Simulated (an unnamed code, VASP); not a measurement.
One calculation of K, two programs

```
K
1.0
     4.76526    0.00000    0.00000
    -2.38263    4.12683    0.00000
     0.00000    0.00000    7.78196
K
2
Direct
  0.33333 0.66667 0.25000
  0.66667 0.33333 0.75000
```

Alike in both runs: task single point; functional r2SCAN; k mesh 9 × 9 × 5; occupations fermi-dirac, width 0.1 eV; no spin polarisation.

```csv
,VASP,unnamed code
version,VASP 6.6.1,unnamed code
potentials or method,"VASP PAW PBE potentials, release 64 (K_sv)","plane waves (500 eV) with PAW, scalar-relativistic"
plane-wave cutoff (eV),520,500
valence electrons in the cell,18,18
```

```tsv
	VASP	unnamed code	unnamed code less VASP
pressure (GPa)	0.0	0.0	+0.02
```

VASP's potentials were made for PBE, not for r2SCAN.

How long it took:

- unnamed code: 16 s of wall time on 1 thread of an Intel Xeon Platinum 8259CL (Skylake/Cascade Lake), started by `dft run input.yaml --threads 1 --pin off --max-ram 3584MiB --backend cpu --events-out ev --progress --plain --runs-dir out`.

Each run was timed once on a shared host, so it is rough. A run may also have computed things that aren't shown. The unnamed code was a development build. These times show the scale of the cost.
